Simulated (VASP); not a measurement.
# PtSO in VASP: a series of runs

The runs below take PtSO through single point, with HSE06, PBE, r2SCAN.

All numbers are computed with VASP 6.6.1; they aren't measurements. Logs are shortened: lines on timing, memory, paths and dates and some standing lists are left out, and cuts for length are marked.

### Step 1. The cell of the first run

The cell holds a slab with vacuum, 3 atoms: a = 3.426 Å, b = 3.426 Å, c = 29.108 Å, α = 90.00°, β = 90.00°, γ = 120.00°.

### Step 2. Single point, HSE06 (strain +2.5%)

Contents of POSCAR:

```
PtSO
1.0
    3.4264874257      0.0000000000      0.0000000000
   -1.7132437129      2.9674251564      0.0000000000
    0.0000000000      0.0000000000     29.1078253048
Pt O S
1 1 1
Direct
    0.0000000000      0.0000000000      0.3118285091
    0.3333333333      0.6666666667      0.3433887756
    0.6666666667      0.3333333333      0.2723683289
```

Contents of INCAR.step1:

```
PREC = Accurate
ENCUT = 520
EDIFF = 1E-5
ISMEAR = 0
SIGMA = 0.01
LREAL = F
LASPH = T
NELM = 60
ALGO = Normal
ISIF = 2
LWAVE = T
LCHARG = F
LDIPOL = T
IDIPOL = 3
DIPOL = 0.5 0.5 0.309
GGA = PE
NBANDS = 18
```

Contents of INCAR.step2:

```
PREC = Accurate
ENCUT = 520
EDIFF = 1E-6
ISMEAR = 0
SIGMA = 0.01
LREAL = F
LASPH = T
NELM = 60
ALGO = Normal
ISIF = 2
LWAVE = F
LCHARG = F
LDIPOL = T
IDIPOL = 3
DIPOL = 0.5 0.5 0.309
GGA = PE
LHFCALC = T
HFSCREEN = 0.2079
PRECFOCK = Normal
ISTART = 1
NBANDS = 18
```

Contents of KPOINTS:

```
regular mesh
0
Gamma
  6 6 1
```

Potentials or basis: VASP PAW PBE potentials, release 64 (Pt, O, S).

Run with:

```bash
cat potpaw_PBE.64/Pt/POTCAR potpaw_PBE.64/O/POTCAR potpaw_PBE.64/S/POTCAR > POTCAR
cp INCAR.step1 INCAR
mpirun -np 1 vasp_std > vasp.out
cp INCAR.step2 INCAR
mpirun -np 1 vasp_std > vasp.out
```

OUTCAR:

```text
PREC = Accurate
   ENCUT = 520
   EDIFF = 1E-6
   ISMEAR = 0
   LREAL = F
   LASPH = T
   NELM = 60
   ISIF = 2
   GGA = PE
   LHFCALC = T
   HFSCREEN = 0.2079
   PRECFOCK = Normal
   ISTART = 1

 ion  position               nearest neighbor table
   1  0.000  0.000  0.312-   2 2.18   2 2.18   2 2.18   3 2.29   3 2.29   3 2.29
   2  0.333  0.667  0.343-   1 2.18   1 2.18   1 2.18
   3  0.667  0.333  0.272-   1 2.29   1 2.29   1 2.29

  LATTYP: Found a hexagonal cell.
 ALAT       =     3.4264874257
 C/A-ratio  =     8.4949458990

  Lattice vectors:

 A1 = (   3.4264874257,   0.0000000000,   0.0000000000)
 A2 = (  -1.7132437129,   2.9674251564,   0.0000000000)
 A3 = (   0.0000000000,   0.0000000000,  29.1078253048)

Analysis of symmetry for initial positions (statically):
=====================================================================
 Subroutine PRICEL returns:
 Original cell was already a primitive cell.

 Routine SETGRP: Setting up the symmetry group for a
 hexagonal supercell.

 Subroutine GETGRP returns: Found  6 space group operations
 (whereof  6 operations were pure point group operations)
 out of a pool of 24 trial point group operations.

The static configuration has the point symmetry C_3v.

Analysis of symmetry for dynamics (positions and initial velocities):
=====================================================================
 Subroutine PRICEL returns:
 Original cell was already a primitive cell.

 Routine SETGRP: Setting up the symmetry group for a
 hexagonal supercell.

 Subroutine GETGRP returns: Found  6 space group operations
 (whereof  6 operations were pure point group operations)
 out of a pool of 24 trial point group operations.

The dynamic configuration has the point symmetry C_3v.

 Subroutine INISYM returns: Found  6 space group operations
 (whereof  6 operations are pure point group operations),
 and found     1 'primitive' translations

----------------------------------------------------------------------------------------

                                     Primitive cell

  volume of cell :     295.9639

  direct lattice vectors                    reciprocal lattice vectors
     3.426487426  0.000000000  0.000000000     0.291844059  0.168496246  0.000000000
    -1.713243713  2.967425156  0.000000000     0.000000000  0.336992493  0.000000000
     0.000000000  0.000000000 29.107825305     0.000000000  0.000000000  0.034355023

  length of vectors
     3.426487426  3.426487426 29.107825305     0.336992493  0.336992493  0.034355023

  position of ions in fractional coordinates (direct lattice)
     0.000000000  0.000000000  0.311828509
     0.333333333  0.666666667  0.343388776
     0.666666667  0.333333333  0.272368329

  ion indices of the primitive-cell ions
   primitive index   ion index
                 1           1
                 2           2
                 3           3

----------------------------------------------------------------------------------------

 KPOINTS: regular mesh

Automatic generation of k-mesh.
 Grid dimensions read from file:
 generate k-points for:    6    6    1

 Generating k-lattice:

  Cartesian coordinates                     Fractional coordinates (reciprocal lattice)
     0.048640677  0.028082708  0.000000000     0.166666667  0.000000000  0.000000000
     0.000000000  0.056165415  0.000000000     0.000000000  0.166666667  0.000000000
     0.000000000  0.000000000  0.034355023     0.000000000  0.000000000  1.000000000

  Length of vectors
     0.056165415  0.056165415  0.034355023

  Shift w.r.t. Gamma in fractional coordinates (k-lattice)
     0.000000000  0.000000000  0.000000000

 Subroutine IBZKPT returns following result:
 ===========================================

 Found      7 irreducible k-points:

 Following reciprocal coordinates:
            Coordinates               Weight
  0.000000  0.000000  0.000000      1.000000
  0.166667  0.000000  0.000000      6.000000
  0.333333  0.000000  0.000000      6.000000
  0.500000 -0.000000  0.000000      3.000000
  0.166667  0.166667  0.000000      6.000000
  0.333333  0.166667  0.000000     12.000000
  0.333333  0.333333  0.000000      2.000000
   k-points           NKPTS =      7   k-points in BZ     NKDIM =     36   number of bands    NBANDS=     18
   number of dos      NEDOS =    301   number of ions     NIONS =      3
   total plane-waves  NPLWV = 169344
   dimension x,y,z NGX =    28 NGY =   28 NGZ =  216
   dimension x,y,z NGXF=    56 NGYF=   56 NGZF=  432
   ions per type =               1   1   1
   NGX,Y,Z   is equivalent  to a cutoff of  13.59, 13.59, 12.34 a.u.
   NGXF,Y,Z  is equivalent  to a cutoff of  27.17, 27.17, 24.67 a.u.
 SYSTEM =  unknown system
   PREC   = accura    normal or accurate (medium, high low for compatibility)
   ISTART =      1    job   : 0-new  1-cont  2-samecut
   ICHARG =      0    charge: 1-file 2-atom 10-const
   ISPIN  =      1    spin polarized calculation?
   LNONCOLLINEAR =      F non collinear calculations
   LSORBIT =      F    spin-orbit coupling
   LASPH  =      T    aspherical Exc in radial PAW
   ENCUT  =  520.0 eV  38.22 Ry    6.18 a.u.   6.37  6.37 54.12*2*pi/ulx,y,z
   NELM   =     60;   NELMIN=  2; NELMDL=  0     # of ELM steps
   EDIFF  = 0.1E-05   stopping-criterion for ELM
   LREAL  =      F    real-space projection
   EDIFFG = 0.1E-04   stopping-criterion for IOM
   NSW    =      0    number of steps for IOM
   IBRION =     -1    ionic relax: 0-MD 1-quasi-New 2-CG
   NFREE  =      0    steps in history (QN), initial steepest desc. (CG)
   ISIF   =      2    stress and relaxation
   ISYM   =      3    0-nonsym 1-usesym 2-fastsym
   POTIM  = 0.5000    time-step for ionic-motion
   TEBEG  =    0.0;   TEEND  =   0.0 temperature during run
   PSTRESS=    0.0 pullay stress
   NELECT =      22.0000    total number of electrons
   NUPDOWN=      -1.0000    fix difference up-down
   EMIN   =  10.00;   EMAX   =-10.00  energy-range for DOS
   EFERMI =   0.00;   METHOD = LEGACY
   ISMEAR =     0;   SIGMA  =   0.01  broadening in eV -4-tet -1-fermi 0-gaus
   EFERMI_NEDOS =   21; number of points for ismear=-14 and -15
   IALGO  =     38    algorithm
   IMIX   =      1    mixing-type and parameters
     AMIX     =   0.40;   BMIX     =  1.00
     AMIX_MAG =   1.60;   BMIX_MAG =  1.00
  volume/ion in A,a.u.               =      98.65       665.75
  Fermi-wavevector in a.u.,A,eV,Ry     =   0.688340  1.300773  6.446598  0.473812
  Thomas-Fermi vector in A             =   1.769112
   LORBIT       =      0    0 simple, 1 ext, 2 COOP (PROOUT), +10 PAW based schemes
   GGA     = PE    functional components
   LHFCALC =     T    Hartree Fock is set to
   PRECFOCK=normal    Normal, Fast or Accurate (Low or Medium for compatibility)
   ENCUT4O =  -1.0   cutoff for four orbital integrals eV
   NKREDX  =     1    reduce k-point grid by
   NKREDY  =     1    reduce k-point grid by
   NKREDZ  =     1    reduce k-point grid by
   AEXX    =    0.2500 exact exchange contribution
   HFSCREEN=    0.2079 screening length (either q_TF or 0.3 A-1)
   HFSCREENC=   0.2079 screening length for correlation (either q_TF or 0.3 A-1)
   ENCUTFOCK=  -1.0 apply spherical cutoff to Coloumb kernel
   IVDW    =     0    specifies the selected vdW correction
   LEPSILON=     F    determine dielectric tensor
   LRPA    =     F    only Hartree local field effects (RPA)
 non-spin polarized calculation
 Gauss-broadening in eV      SIGMA  =   0.01
  energy-cutoff  :      520.00
  volume of cell :      295.96
 maximum number of plane-waves:      8019
 NGX is ok and might be reduce to    28
  NGX = 20; NGY = 20; NGZ =180

 number of electron      22.0000003 magnetization

 dipolmoment           0.000000      0.000000      0.114650 electrons x Angstroem

 Free energy of the ion-electron system (eV)
  ---------------------------------------------------
  ext. energy  EPLUGINS =         0.00000000
  ---------------------------------------------------
  free energy    TOTEN  =       -20.02435642 eV

  energy without entropy =      -20.02435642  energy(sigma->0) =      -20.02435642

 E-fermi :  -5.7911     XC(G=0):  -1.7936

 val. band max:       -5.8583625708   @ k =   0.1667   0.1667   0.0000
 cond. band min:      -3.3963918186   @ k =   0.3333   0.3333   0.0000
 fundamental gap:      2.4619707522
 Fermi energy:        -5.7911112203

 k-point     1 :       0.0000    0.0000    0.0000
  band No.  band energies     occupation
      1     -24.7140      2.00000
      2     -20.4734      2.00000
      3     -12.4015      2.00000
      4     -12.4015      2.00000
      5     -11.7760      2.00000
      6      -9.1546      2.00000
[... 10 lines left out ...]
     17       1.9412      0.00000
     18       2.7273      0.00000

 k-point     2 :       0.1667    0.0000    0.0000
  band No.  band energies     occupation
      1     -24.5631      2.00000
      2     -20.4313      2.00000
      3     -12.3351      2.00000
      4     -12.1089      2.00000
      5     -11.3752      2.00000
      6      -9.7591      2.00000
[... 10 lines left out ...]
     17       2.4611      0.00000
     18       3.2396      0.00000

 k-point     3 :       0.3333    0.0000    0.0000
  band No.  band energies     occupation
      1     -24.3025      2.00000
      2     -20.1783      2.00000
      3     -12.4251      2.00000
      4     -11.5730      2.00000
      5     -11.1660      2.00000
      6      -9.9187      2.00000
[... 10 lines left out ...]
     17       3.3704      0.00000
     18       3.6643      0.00000

 k-point     4 :       0.5000   -0.0000    0.0000
  band No.  band energies     occupation
      1     -24.1996      2.00000
      2     -19.9316      2.00000
      3     -13.0673      2.00000
      4     -11.4342      2.00000
      5     -10.5883      2.00000
      6      -9.2989      2.00000
[... 10 lines left out ...]
     17       4.6776      0.00000
     18       5.0919      0.00000

 k-point     5 :       0.1667    0.1667    0.0000
  band No.  band energies     occupation
      1     -24.3615      2.00000
      2     -20.2690      2.00000
      3     -12.1612      2.00000
      4     -11.6418      2.00000
      5     -11.2014      2.00000
      6     -10.3624      2.00000
[... 10 lines left out ...]
     17       3.1537      0.00000
     18       4.0451      0.00000

 k-point     6 :       0.3333    0.1667    0.0000
  band No.  band energies     occupation
      1     -24.1999      2.00000
      2     -19.9426      2.00000
      3     -12.5995      2.00000
      4     -11.4950      2.00000
      5     -10.7678      2.00000
      6     -10.0694      2.00000
[... 10 lines left out ...]
     17       4.4600      0.00000
     18       4.9730      0.00000

 k-point     7 :       0.3333    0.3333    0.0000
  band No.  band energies     occupation
      1     -24.1566      2.00000
      2     -19.7946      2.00000
      3     -12.2732      2.00000
      4     -11.6800      2.00000
      5     -11.0134      2.00000
      6      -9.7096      2.00000
[... 10 lines left out ...]
     17       5.5089      0.00000
     18       6.2606      0.00000

------------------------ aborting loop because EDIFF is reached ----------------------------------------

 vacuum level on the upper side and lower side of the slab       (xc-potential included)         1.006        -1.112

  FORCE on cell =-STRESS in cart. coord.  units (eV):
  Direction    XX          YY          ZZ          XY          YZ          ZX
  --------------------------------------------------------------------------------------
  -------------------------------------------------------------------------------------
  Total       -3.1769805     -3.1769805     -0.5814142      0.0000000      0.0000000     -0.0000000
  in kB      -17.1983368    -17.1983368     -3.1474405      0.0000000      0.0000000     -0.0000000
  external PRESSURE =     -12.5147047 kB  Pullay stress =       0.0000000 kB

 VOLUME and BASIS-vectors are now :
 -----------------------------------------------------------------------------
  energy-cutoff  :      520.00
  volume of cell :      295.96
      direct lattice vectors                 reciprocal lattice vectors
     3.426487426  0.000000000  0.000000000     0.291844059  0.168496246  0.000000000
    -1.713243713  2.967425156  0.000000000     0.000000000  0.336992493  0.000000000
     0.000000000  0.000000000 29.107825305     0.000000000  0.000000000  0.034355023

 POSITION                                       TOTAL-FORCE (eV/Angst)
 -----------------------------------------------------------------------------------
      0.00000      0.00000      9.07665        -0.000000     -0.000000      0.243420
     -0.00000      1.97828      9.99530        -0.000000      0.000000     -0.394869
      1.71324      0.98914      7.92805         0.000000     -0.000000      0.151449
 -----------------------------------------------------------------------------------
    total drift:                               -0.000000     -0.000000      0.001146

  FREE ENERGIE OF THE ION-ELECTRON SYSTEM (eV)
  ---------------------------------------------------
  free  energy   TOTEN  =       -20.0243564183 eV

  energy  without entropy=      -20.0243564183  energy(sigma->0) =      -20.02435642

 vacuum level on the upper side and lower side of the slab         2.879         0.720
```

Run time: 63 min. Hardware: 1 thread of Intel Xeon 8259CL, shared host; peak memory 0.61 GiB.

What came out:

```yaml
Free_energy: -20.0244 eV
Largest_force: 0.395 eV/Å
Band_gap_on_the_k_mesh: 2.46 eV (least direct gap 3.01 eV)
```

Forces on the atoms (eV/Å):
```
Pt   0.000  0.000  0.243
O    0.000  0.000 -0.395
S    0.000  0.000  0.151
```

Caveat: the cell differs from its parent crystal (strain +2.5%); the PAW data sets were made with another functional, which shifts forces and pressure a little; spin-orbit coupling is left out, which moves the levels of the heavy elements.

(Part 1 of 2 ends here.)
